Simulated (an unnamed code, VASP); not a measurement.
Os2PtBr6: VASP beside the unnamed code

```
CELL_PARAMETERS angstrom
0.00000 4.82083 4.82083
4.82083 0.00000 4.82083
4.82083 4.82083 0.00000
ATOMIC_POSITIONS crystal
Pt 0.00000 0.00000 0.00000
Os 0.25000 0.25000 0.25000
Os 0.75000 0.75000 0.75000
Br 0.76000 0.24000 0.24000
Br 0.24000 0.76000 0.24000
Br 0.24000 0.76000 0.76000
Br 0.76000 0.24000 0.76000
Br 0.24000 0.24000 0.76000
Br 0.76000 0.76000 0.24000
```

Alike in both runs: task single point; functional PBE; k mesh 6 × 6 × 6; no spin polarisation.

```csv
,VASP,unnamed code
version,VASP 6.6.1,unnamed code
potentials or method,"VASP PAW PBE potentials, release 64 (Pt, Os, Br)",PAW plane waves
plane-wave cutoff (eV),600,420
occupations,"fermi-dirac, width 0.1 eV",fermi-dirac
valence electrons in the cell,68,92
```

|  | VASP | unnamed code | unnamed code less VASP |
| --- | --- | --- | --- |
| pressure (GPa) | 6.2 | 6.2 | 0.00 |
| rms of the force components (eV/Å) | 1.358 | 1.360 | +0.0013 |

Atom by atom the forces differ by 0.001 eV/Å (rms over components). VASP's potentials hold 68 valence electrons a cell and the unnamed code's 92, so a difference there can come from the potentials and not from the codes.

Neither program's run includes spin-orbit coupling.
